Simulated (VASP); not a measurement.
# AlAg (P1) in VASP: further runs

AlAg is run at these levels: LDA; tasks: single point.

Program: VASP 6.6.1. These are calculated values, not measurements. Logs are shortened: lines on timing, memory, paths and dates and some standing lists are left out, and cuts for length are marked.

**1. The cell of the first run**

The typed cell holds 2 atoms: a = 2.926 Å, b = 2.926 Å, c = 4.428 Å, α = 90.00°, β = 90.00°, γ = 120.00°.

**2. Single point, LDA**

INCAR reads:

```
ALGO     = Normal         # electronic algorithm
EDIFF    = 1E-6           # SCF threshold, eV
ENCUT    = 520            # plane-wave cutoff, eV
ISIF     = 2              # what is computed and relaxed
ISMEAR   = -1             # smearing method
LASPH    = True           # aspherical terms in the spheres
LCHARG   = True           # write CHGCAR
LELF     = True           # ELF
LREAL    = False          # projectors in reciprocal space
LVHAR    = True         
LWAVE    = False          # write WAVECAR
NBANDS   = 14             # bands
NELM     = 100            # most SCF steps
PREC     = Accurate       # precision mode
SIGMA    = 0.1            # smearing width, eV
```

KPOINTS reads:

```
k-points
0
Gamma
  7 7 4
```

POSCAR reads:

```
AlAg
1.0
    2.9263865500      0.0000000000      0.0000000000
   -1.4631932800      2.5343251000      0.0000000000
    0.0000000000      0.0000000000      4.4276044300
Al Ag
1 1
Direct
   -0.0068481447     -0.0262361215      0.5069684570
    0.6730144213      0.2826337437      0.0067272928
```

Potentials or basis: VASP PAW LDA potentials, release 64 (Al, Ag).

Command:

```sh
> cat potpaw_LDA.64/Al/POTCAR potpaw_LDA.64/Ag/POTCAR > POTCAR
> mpirun -np 1 vasp_std > vasp.out
```

OUTCAR:

```text
EDIFF = 1E-6
   ENCUT = 520
   ISIF = 2
   ISMEAR = -1
   LASPH = True
   LREAL = False
   NELM = 100
   PREC = Accurate

 ion  position               nearest neighbor table
   1  0.993  0.974  0.507-   2 2.73   2 2.73   2 2.81   2 2.81   2 2.82   2 2.82
   2  0.673  0.283  0.007-   1 2.73   1 2.73   1 2.81   1 2.81   1 2.82   1 2.82

  LATTYP: Found a hexagonal cell.
 ALAT       =     2.9263865500
 C/A-ratio  =     1.5129937055

  Lattice vectors:

 A1 = (   2.9263865500,   0.0000000000,   0.0000000000)
 A2 = (  -1.4631932800,   2.5343251000,   0.0000000000)
 A3 = (   0.0000000000,   0.0000000000,   4.4276044300)

Analysis of symmetry for initial positions (statically):
=====================================================================
 Subroutine PRICEL returns:
 Original cell was already a primitive cell.

 Routine SETGRP: Setting up the symmetry group for a
 hexagonal supercell.

 Subroutine GETGRP returns: Found  1 space group operations
 (whereof  1 operations were pure point group operations)
 out of a pool of 24 trial point group operations.

The static configuration has the point symmetry C_1 .

Analysis of symmetry for dynamics (positions and initial velocities):
=====================================================================
 Subroutine PRICEL returns:
 Original cell was already a primitive cell.

 Routine SETGRP: Setting up the symmetry group for a
 hexagonal supercell.

 Subroutine GETGRP returns: Found  1 space group operations
 (whereof  1 operations were pure point group operations)
 out of a pool of 24 trial point group operations.

The dynamic configuration has the point symmetry C_1 .

 Subroutine INISYM returns: Found  1 space group operations
 (whereof  1 operations are pure point group operations),
 and found     1 'primitive' translations

----------------------------------------------------------------------------------------

                                     Primitive cell

  volume of cell :      32.8370

  direct lattice vectors                    reciprocal lattice vectors
     2.926386550  0.000000000  0.000000000     0.341718356  0.197291185  0.000000000
    -1.463193280  2.534325100  0.000000000     0.000000000  0.394582368  0.000000000
     0.000000000  0.000000000  4.427604430     0.000000000  0.000000000  0.225855768

  length of vectors
     2.926386550  2.926386558  4.427604430     0.394582369  0.394582368  0.225855768

  position of ions in fractional coordinates (direct lattice)
     0.993151855  0.973763879  0.506968457
     0.673014421  0.282633744  0.006727293

[... 87 lines left out ...]
   NELECT =      14.0000    total number of electrons
   NUPDOWN=      -1.0000    fix difference up-down
   EMIN   =  10.00;   EMAX   =-10.00  energy-range for DOS
   EFERMI =   0.00;   METHOD = LEGACY
   ISMEAR =    -1;   SIGMA  =   0.10  broadening in eV -4-tet -1-fermi 0-gaus
   EFERMI_NEDOS =   21; number of points for ismear=-14 and -15
   IALGO  =     38    algorithm
   IMIX   =      4    mixing-type and parameters
     AMIX     =   0.40;   BMIX     =  1.00
     AMIX_MAG =   1.60;   BMIX_MAG =  1.00
  volume/ion in A,a.u.               =      16.42       110.80
  Fermi-wavevector in a.u.,A,eV,Ry     =   1.232149  2.328424 20.656245  1.518191
  Thomas-Fermi vector in A             =   2.366931
   LORBIT       =      0    0 simple, 1 ext, 2 COOP (PROOUT), +10 PAW based schemes
   GGA     = CA    functional components
   LHFCALC =     F    Hartree Fock is set to
   AEXX    =    0.0000 exact exchange contribution
   IVDW    =     0    specifies the selected vdW correction
   LEPSILON=     F    determine dielectric tensor
   LRPA    =     F    only Hartree local field effects (RPA)
 non-spin polarized calculation
  energy-cutoff  :      520.00
  volume of cell :       32.84
 maximum number of plane-waves:       910
 NGX is ok and might be reduce to    24
   NGX = 11   NGY = 11   NGZ = 17

 number of electron      13.9999997 magnetization

 Free energy of the ion-electron system (eV)
  ---------------------------------------------------
  ext. energy  EPLUGINS =         0.00000000
  ---------------------------------------------------
  free energy    TOTEN  =        -8.08039514 eV

  energy without entropy =       -8.06051298  energy(sigma->0) =       -8.07045406

 E-fermi :   8.8447     XC(G=0): -11.5893

 val. band max:        8.7414085637   @ k =  -0.4286   0.4286   0.5000
 cond. band min:       8.9139491206   @ k =   0.0000   0.2857   0.0000
 fundamental gap:      0.1725405568
 Fermi energy:         8.8447167982

 k-point     1 :       0.0000    0.0000    0.0000
  band No.  band energies     occupation
      1      -1.5811      2.00000
      2       1.8900      2.00000
      3       3.1743      2.00000
      4       3.1838      2.00000
      5       3.9292      2.00000
      6       3.9816      2.00000
      7       6.0684      2.00000
      8       9.0219      0.29074
      9      19.5974      0.00000
     10      19.7564      0.00000
     11      20.5336      0.00000
     12      20.6185      0.00000
     13      21.5204      0.00000
     14      24.6373      0.00000
[... 377 lines left out ...]
      1       2.5049      2.00000
      2       2.5070      2.00000
      3       2.7025      2.00000
      4       3.0653      2.00000
      5       3.1812      2.00000
      6       6.0553      2.00000
      7       8.4738      1.95219
      8       8.6511      1.74778
      9      12.7399      0.00000
     10      13.9116      0.00000
     11      15.5106      0.00000
     12      17.4617      0.00000
     13      17.4718      0.00000
     14      17.8547      0.00000

 [... further k-points ...]

------------------------ aborting loop because EDIFF is reached ----------------------------------------

  FORCE on cell =-STRESS in cart. coord.  units (eV):
  Direction    XX          YY          ZZ          XY          YZ          ZX
  --------------------------------------------------------------------------------------
  -------------------------------------------------------------------------------------
  Total       -0.6467124     -0.6536804     -1.4781043     -0.0051694      0.0006321     -0.0008342
  in kB      -31.5543281    -31.8943092    -72.1195196     -0.2522239      0.0308424     -0.0407029
  external PRESSURE =     -45.1893856 kB  Pullay stress =       0.0000000 kB

 VOLUME and BASIS-vectors are now :
 -----------------------------------------------------------------------------
  energy-cutoff  :      520.00
  volume of cell :       32.84
      direct lattice vectors                 reciprocal lattice vectors
     2.926386550  0.000000000  0.000000000     0.341718356  0.197291185  0.000000000
    -1.463193280  2.534325100  0.000000000     0.000000000  0.394582368  0.000000000
     0.000000000  0.000000000  4.427604430     0.000000000  0.000000000  0.225855768

 POSITION                                       TOTAL-FORCE (eV/Angst)
 -----------------------------------------------------------------------------------
      1.48154      2.46783      2.24466         0.099055     -0.074748     -0.004914
      1.55595      0.71629      0.02979        -0.099055      0.074748      0.004914
 -----------------------------------------------------------------------------------
    total drift:                               -0.000016     -0.000034     -0.000021

  FREE ENERGIE OF THE ION-ELECTRON SYSTEM (eV)
  ---------------------------------------------------
  free  energy   TOTEN  =        -8.0803951389 eV

  energy  without entropy=       -8.0605129761  energy(sigma->0) =       -8.07045406
```

stdout:

```text
POSCAR found type information on POSCAR AlAg
 POSCAR found :  2 types and       2 ions
 scaLAPACK will be used
 LDA part: xc-table for (Slater(with rela. corr.)+CA(PZ))
 , standard interpolation
 POSCAR, INCAR and KPOINTS ok, starting setup
 FFT: planning ... GRIDC
 FFT: planning ... GRID_SOFT
 FFT: planning ... GRID
 WAVECAR not read
 entering main loop
```

It took 64 s on 1 thread of Intel Xeon 8259CL, shared host; peak memory 0.17 GiB.

Results:

- Free energy: -8.0804 eV
- Pressure: -4.5 GPa
- Largest force: 0.124 eV/Å
- Band gap on the k mesh: zero (band 7 reaches 9.41 eV, above the bottom of band 8 at 8.20 eV)

Forces in eV/Å, atoms in the order of the input:
```
Al   0.099 -0.075 -0.005
Ag  -0.099  0.075  0.005
```

Stress tensor (GPa, compression positive):
```
-3.16 -0.03  0.00
-0.03 -3.19  0.00
 0.00  0.00 -7.21
```

**3. Single point, LDA**

INCAR reads:

```
PREC = Accurate
ENCUT = 520
EDIFF = 1E-7
ISMEAR = -1
SIGMA = 0.1
LREAL = F
LASPH = T
NELM = 80
ALGO = Normal
ISIF = 2
LWAVE = F
LCHARG = F
GGA = CA
NBANDS = 14
```

KPOINTS reads:

```
Automatic mesh
0
Gamma
  7 7 4
```

POSCAR reads:

```
AlAg
1.0
    2.9263865500      0.0000000000      0.0000000000
   -1.4631932800      2.5343251000      0.0000000000
    0.0000000000      0.0000000000      4.4276044300
Al Ag
1 1
Direct
   -0.0062662428     -0.0270821900      0.5079242201
    0.6724324845      0.2834799006      0.0057715401
```

Potentials or basis: VASP PAW LDA potentials, release 64 (Al, Ag).

Command:

```sh
> cat potpaw_LDA.64/Al/POTCAR potpaw_LDA.64/Ag/POTCAR > POTCAR
> mpirun -np 1 vasp_std > vasp.out
```

OUTCAR:

```text
PREC = Accurate
   ENCUT = 520
   EDIFF = 1E-7
   ISMEAR = -1
   LREAL = F
   LASPH = T
   NELM = 80
   ISIF = 2
   GGA = CA

 ion  position               nearest neighbor table
   1  0.994  0.973  0.508-   2 2.72   2 2.74   2 2.80   2 2.81   2 2.81   2 2.83
   2  0.672  0.283  0.006-   1 2.72   1 2.74   1 2.80   1 2.81   1 2.81   1 2.83

  LATTYP: Found a hexagonal cell.
 ALAT       =     2.9263865500
 C/A-ratio  =     1.5129937055

  Lattice vectors:

 A1 = (   2.9263865500,   0.0000000000,   0.0000000000)
 A2 = (  -1.4631932800,   2.5343251000,   0.0000000000)
 A3 = (   0.0000000000,   0.0000000000,   4.4276044300)

Analysis of symmetry for initial positions (statically):
=====================================================================
 Subroutine PRICEL returns:
 Original cell was already a primitive cell.

 Routine SETGRP: Setting up the symmetry group for a
 hexagonal supercell.

 Subroutine GETGRP returns: Found  1 space group operations
 (whereof  1 operations were pure point group operations)
 out of a pool of 24 trial point group operations.

The static configuration has the point symmetry C_1 .

Analysis of symmetry for dynamics (positions and initial velocities):
=====================================================================
 Subroutine PRICEL returns:
 Original cell was already a primitive cell.

 Routine SETGRP: Setting up the symmetry group for a
 hexagonal supercell.

 Subroutine GETGRP returns: Found  1 space group operations
 (whereof  1 operations were pure point group operations)
 out of a pool of 24 trial point group operations.

The dynamic configuration has the point symmetry C_1 .

 Subroutine INISYM returns: Found  1 space group operations
 (whereof  1 operations are pure point group operations),
 and found     1 'primitive' translations

----------------------------------------------------------------------------------------

                                     Primitive cell

  volume of cell :      32.8370

  direct lattice vectors                    reciprocal lattice vectors
     2.926386550  0.000000000  0.000000000     0.341718356  0.197291185  0.000000000
    -1.463193280  2.534325100  0.000000000     0.000000000  0.394582368  0.000000000
     0.000000000  0.000000000  4.427604430     0.000000000  0.000000000  0.225855768

  length of vectors
     2.926386550  2.926386558  4.427604430     0.394582369  0.394582368  0.225855768

  position of ions in fractional coordinates (direct lattice)
     0.993733757  0.972917810  0.507924220
     0.672432484  0.283479901  0.005771540

  ion indices of the primitive-cell ions
   primitive index   ion index
                 1           1
                 2           2

----------------------------------------------------------------------------------------

 KPOINTS: Automatic mesh

Automatic generation of k-mesh.
 Grid dimensions read from file:
 generate k-points for:    7    7    4

 Generating k-lattice:

  Cartesian coordinates                     Fractional coordinates (reciprocal lattice)
     0.048816908  0.028184455  0.000000000     0.142857143  0.000000000  0.000000000
     0.000000000  0.056368910  0.000000000     0.000000000  0.142857143  0.000000000
     0.000000000  0.000000000  0.056463942     0.000000000  0.000000000  0.250000000

  Length of vectors
[... 38 lines left out ...]
   number of dos      NEDOS =    301   number of ions     NIONS =      2
   total plane-waves  NPLWV =  20736
   dimension x,y,z NGX =    24 NGY =   24 NGZ =   36
   dimension x,y,z NGXF=    48 NGYF=   48 NGZF=   72
   ions per type =               1   1
   NGX,Y,Z   is equivalent  to a cutoff of  13.63, 13.63, 13.52 a.u.
   NGXF,Y,Z  is equivalent  to a cutoff of  27.27, 27.27, 27.03 a.u.
 SYSTEM =  unknown system
   PREC   = accura    normal or accurate (medium, high low for compatibility)
   ISTART =      0    job   : 0-new  1-cont  2-samecut
   ICHARG =      2    charge: 1-file 2-atom 10-const
   ISPIN  =      1    spin polarized calculation?
   LNONCOLLINEAR =      F non collinear calculations
   LSORBIT =      F    spin-orbit coupling
   LASPH  =      T    aspherical Exc in radial PAW
   ENCUT  =  520.0 eV  38.22 Ry    6.18 a.u.   5.44  5.44  8.23*2*pi/ulx,y,z
   NELM   =     80;   NELMIN=  2; NELMDL= -5     # of ELM steps
   EDIFF  = 0.1E-06   stopping-criterion for ELM
   LREAL  =      F    real-space projection
   EDIFFG = 0.1E-05   stopping-criterion for IOM
   NSW    =      0    number of steps for IOM
   IBRION =     -1    ionic relax: 0-MD 1-quasi-New 2-CG
   NFREE  =      0    steps in history (QN), initial steepest desc. (CG)
   ISIF   =      2    stress and relaxation
   ISYM   =      2    0-nonsym 1-usesym 2-fastsym
   POTIM  = 0.5000    time-step for ionic-motion
   TEBEG  =    0.0;   TEEND  =   0.0 temperature during run
   PSTRESS=    0.0 pullay stress
   NELECT =      14.0000    total number of electrons
   NUPDOWN=      -1.0000    fix difference up-down
   EMIN   =  10.00;   EMAX   =-10.00  energy-range for DOS
   EFERMI =   0.00;   METHOD = LEGACY
   ISMEAR =    -1;   SIGMA  =   0.10  broadening in eV -4-tet -1-fermi 0-gaus
   EFERMI_NEDOS =   21; number of points for ismear=-14 and -15
   IALGO  =     38    algorithm
   IMIX   =      4    mixing-type and parameters
     AMIX     =   0.40;   BMIX     =  1.00
     AMIX_MAG =   1.60;   BMIX_MAG =  1.00
  volume/ion in A,a.u.               =      16.42       110.80
  Fermi-wavevector in a.u.,A,eV,Ry     =   1.232149  2.328424 20.656245  1.518191
  Thomas-Fermi vector in A             =   2.366931
   LORBIT       =      0    0 simple, 1 ext, 2 COOP (PROOUT), +10 PAW based schemes
   GGA     = CA    functional components
   LHFCALC =     F    Hartree Fock is set to
   AEXX    =    0.0000 exact exchange contribution
   IVDW    =     0    specifies the selected vdW correction
   LEPSILON=     F    determine dielectric tensor
   LRPA    =     F    only Hartree local field effects (RPA)
 non-spin polarized calculation
  energy-cutoff  :      520.00
  volume of cell :       32.84
 maximum number of plane-waves:       910
 NGX is ok and might be reduce to    24
   NGX = 11   NGY = 11   NGZ = 17

 number of electron      13.9999997 magnetization

 Free energy of the ion-electron system (eV)
  ---------------------------------------------------
  ext. energy  EPLUGINS =         0.00000000
  ---------------------------------------------------
  free energy    TOTEN  =        -8.08105535 eV

  energy without entropy =       -8.06118831  energy(sigma->0) =       -8.07112183

 E-fermi :   8.8450     XC(G=0): -11.5892

 val. band max:        8.7383119910   @ k =  -0.4286   0.4286   0.5000
 cond. band min:       8.9159664158   @ k =   0.0000   0.2857   0.0000
 fundamental gap:      0.1776544248
 Fermi energy:         8.8449829446

 k-point     1 :       0.0000    0.0000    0.0000
  band No.  band energies     occupation
      1      -1.5811      2.00000
      2       1.8907      2.00000
      3       3.1751      2.00000
      4       3.1840      2.00000
      5       3.9320      2.00000
      6       3.9807      2.00000
      7       6.0683      2.00000
      8       9.0224      0.28995
      9      19.6012      0.00000
     10      19.7496      0.00000
     11      20.5394      0.00000
     12      20.6210      0.00000
     13      21.5079      0.00000
     14      24.6432      0.00000
[... 377 lines left out ...]
      1       2.4977      2.00000
      2       2.5167      2.00000
      3       2.7028      2.00000
      4       3.0647      2.00000
      5       3.1819      2.00000
      6       6.0557      2.00000
      7       8.4738      1.95232
      8       8.6513      1.74790
      9      12.7392      0.00000
     10      13.9116      0.00000
     11      15.5118      0.00000
     12      17.4567      0.00000
     13      17.4785      0.00000
     14      17.8533      0.00000

 [... further k-points ...]

------------------------ aborting loop because EDIFF is reached ----------------------------------------

  FORCE on cell =-STRESS in cart. coord.  units (eV):
  Direction    XX          YY          ZZ          XY          YZ          ZX
  --------------------------------------------------------------------------------------
  -------------------------------------------------------------------------------------
  Total       -0.6538524     -0.6603441     -1.4922295     -0.0047150      0.0052268     -0.0068119
  in kB      -31.9027042    -32.2194461    -72.8087156     -0.2300558      0.2550274     -0.3323658
  external PRESSURE =     -45.6436220 kB  Pullay stress =       0.0000000 kB

 VOLUME and BASIS-vectors are now :
 -----------------------------------------------------------------------------
  energy-cutoff  :      520.00
  volume of cell :       32.84
      direct lattice vectors                 reciprocal lattice vectors
     2.926386550  0.000000000  0.000000000     0.341718356  0.197291185  0.000000000
    -1.463193280  2.534325100  0.000000000     0.000000000  0.394582368  0.000000000
     0.000000000  0.000000000  4.427604430     0.000000000  0.000000000  0.225855768

 POSITION                                       TOTAL-FORCE (eV/Angst)
 -----------------------------------------------------------------------------------
      1.48448      2.46569      2.24889         0.090568     -0.069397     -0.043791
      1.55301      0.71843      0.02555        -0.090568      0.069397      0.043791
 -----------------------------------------------------------------------------------
    total drift:                               -0.000012     -0.000015     -0.000088

  FREE ENERGIE OF THE ION-ELECTRON SYSTEM (eV)
  ---------------------------------------------------
  free  energy   TOTEN  =        -8.0810553528 eV

  energy  without entropy=       -8.0611883112  energy(sigma->0) =       -8.07112183
```

Run time: 61 s. Hardware: 1 thread of Intel Xeon 8259CL, shared host; peak memory 0.17 GiB.

Results:

| Property | Result |
| --- | --- |
| Free energy | -8.0811 eV |
| Pressure | -4.6 GPa |
| Largest force | 0.122 eV/Å |
| Band gap on the k mesh | zero (band 7 reaches 9.41 eV, above the bottom of band 8 at 8.20 eV) |

Forces in eV/Å, atoms in the order of the input:
```
Al   0.091 -0.069 -0.044
Ag  -0.091  0.069  0.044
```

Levels at points of the mesh, in eV from the Fermi level:
```tsv
k point	band 3	band 4	band 5	band 6	band 7	band 8	band 9	band 10	band 11	band 12
(0.00, 0.00, 0.00)	-5.67	-5.66	-4.91	-4.86	-2.78	0.18	10.76	10.90	11.69	11.78
(0.00, 0.00, 0.50)	-6.05	-5.67	-5.65	-4.94	-4.90	6.58	9.44	11.17	11.27	12.32
```
